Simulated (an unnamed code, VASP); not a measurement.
Pb in VASP and in the unnamed code

INCAR

```
SYSTEM = Pb
ALGO = Normal ; EDIFF = 1E-6
ENCUT = 500 ; GGA = PE
GGA_COMPAT = .FALSE. ; ISIF = 2
ISMEAR = 0 ; LASPH = .TRUE.
LCHARG = .TRUE. ; LELF = .TRUE.
LREAL = .FALSE. ; LVHAR = .TRUE.
LWAVE = .FALSE. ; NBANDS = 13
NELM = 120 ; PREC = Accurate
SIGMA = 0.1
```

Contents of KPOINTS:

```
k-points
0
G
  6 6 6
  0 0 0
```

POSCAR

```
Pb
1.0
    0.0000000000      2.4650000000      2.4650000000
    2.4650000000      0.0000000000      2.4650000000
    2.4650000000      2.4650000000      0.0000000000
Pb
1
Direct
    0.0000000000      0.0000000000      0.0000000000
```

Input for the unnamed code:

```yaml
crystal:
  lattice:
    - [0.0, 2.465, 2.465]
    - [2.465, 0.0, 2.465]
    - [2.465, 2.465, 0.0]
  atoms:
    - { symbol: Pb, position: [0.0, 0.0, 0.0] }
basis:
  ecutwfc: 420
kpoints:
  mp_grid: { grid: [6, 6, 6] }
hamiltonian:
  xc: pbe
  pseudopotentials: { kind: paw, paw: { folder: soft_1 } }
scf:
  occupations: { method: gaussian, width: 0.1 }
output:
  forces: true
  stress: true
  eigenvalues: true
```

Alike in both runs: task single point; functional PBE; k mesh 6 × 6 × 6; occupations gaussian, width 0.1 eV; no spin polarisation.

```csv
,VASP,unnamed code
version,VASP 6.6.1,unnamed code
potentials or method,"VASP PAW PBE potentials, release 64 (Pb_d)","scalar-relativistic, plane waves, PAW"
plane-wave cutoff (eV),500,420
valence electrons in the cell,14,14
```

```csv
,VASP,unnamed code,unnamed code less VASP
gap on the k mesh at the Fermi level (eV),none,none,-
pressure (GPa),3.9,4.0,+0.07
```

A gap of «none» marks a metal or a gap that the smearing closes. The functional is the same, so the differences come from potentials, cutoffs and numerics.

The k mesh is coarse, so the values compare programs but aren't converged. Spin-orbit coupling is off throughout.

Time and hardware:

|  | VASP | unnamed code |
| --- | --- | --- |
| wall time | not given | 1.8 s |
| run on | 1 core | 8 threads |
| processor | Intel Xeon 8259CL | AMD EPYC 7R43 (Zen 3) |
| launch command | `mpirun -np 1 vasp_std > vasp.out` | `dft run input.yaml --threads 8 --pin off --max-ram 22528MiB --backend cpu --events-out ev --progress --plain --runs-dir out` |

Each run was timed once on a host shared with other jobs, which can slow it. A time includes anything else that the run computed. The unnamed code was a development build. These times show the scale of the cost.
